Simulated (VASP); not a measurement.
Input of a VASP 6.6.1 run:

Contents of INCAR:

```
SYSTEM = H12C5S2
PREC = Accurate
ENCUT = 520
EDIFF = 1E-6
ISMEAR = -1
SIGMA = 0.02
LREAL = Auto
LASPH = .TRUE.
NELM = 120
ALGO = Normal
ISIF = 2
LWAVE = .FALSE.
LCHARG = .FALSE.
GGA = PE
IVDW = 12
NBANDS = 69
GGA_COMPAT = .FALSE.
```

KPOINTS

```
regular mesh
0
G
  1 1 1
  0 0 0
```

The input POSCAR:

```
H12C5S2
1.0
    8.5489680000      0.0000000000      0.0000000000
    0.0000000000      8.5489680000      0.0000000000
    0.0000000000      0.0000000000      8.5489680000
S C H
4 10 24
Direct
    0.5861526210      0.7829132124      0.2969247282
    0.7170456130      0.4839531508      0.1336067698
    0.4621844414      1.0376457135      1.0225561729
    0.5937792725      0.8652740307      0.7227422070
    0.6532835308      0.6301930245      0.2209974350
    0.5251043167      0.9622331023      0.8677421649
    0.9980385937      0.0944909374      0.4461474180
    1.0641518368      0.1312790035      0.2835079041
    0.2246937876      0.6066229281      0.7279592110
    0.1062233477      0.6404164807      0.8620221762
    1.0522439668      0.0577028713      0.8545943791
    0.9387565844      0.1835543191      0.9135722581
    0.5583714900      0.3285542770      0.6064006790
    0.4457964985      0.2504044933      0.4890180897
    1.0678481894      0.1625225407      0.5410945508
    0.8690756592      0.1236055627      0.4661147404
    1.0223924104     -0.0289742575      0.4689688861
    1.1287093366      0.0234414259      0.2408594815
    0.9866454056      0.1605456939      0.1859756640
    1.1706442228      0.2135228486      0.2754250572
    0.1845836831      0.6110328171      0.6008561501
    0.3064463453      0.6993943596      0.7463123034
    0.2831335899      0.4841753999      0.7467918935
    0.1619493721      0.6424401167      0.9752522176
    0.0440404035      0.7573779666      0.8461489153
    0.0074394945      0.5532831565      0.8599868429
    1.0959685426     -0.0085273451      0.9594608378
    0.9972080841     -0.0242251462      0.7775207487
    1.1558237205      0.1039423706      0.7940490595
    0.8870076482      0.2398886041      0.8093608492
    0.8370951909      0.1370925707      0.9785040721
    0.9962956932      0.2774837852      0.9790304514
    0.6488502472      0.2463104319      0.6315265188
    0.6051373686      0.4089967350      0.5319589452
    0.5020372050      0.3731795463      0.7104132335
    0.3360873500      0.3101076060      0.4714370202
    0.5009376570      0.2321449794      0.3785135235
    0.4080258576      0.1210672446      0.5266249681
```

Potentials or basis: VASP PAW PBE potentials, release 64 (S, C, H).

The run is started by

```console
$ cat potpaw_PBE.64/S/POTCAR potpaw_PBE.64/C/POTCAR potpaw_PBE.64/H/POTCAR > POTCAR
$ mpirun -np 1 vasp_gam > vasp.out
```

What does it give for the band gap on the k mesh?

3.25 eV.

Estimate the largest force.

3.712 eV/Å.

What does it give for the pressure?

-1.1 GPa.

Predict the dispersion energy per atom.

-0.041 eV.

Stress tensor (GPa, compression positive):
```
-0.83  0.61  0.45
 0.61 -1.14 -1.02
 0.45 -1.02 -1.38
```

Caveat: the k points lie up to 0.73 Å⁻¹ apart; the atoms stand as in a frame of molecular dynamics.

The PBE+D3(BJ) single point behind this (38 atoms in its input) took 1.8 min (wall time) on one MPI rank of Intel Xeon (Emerald Rapids). The host was shared, so the time is rough.
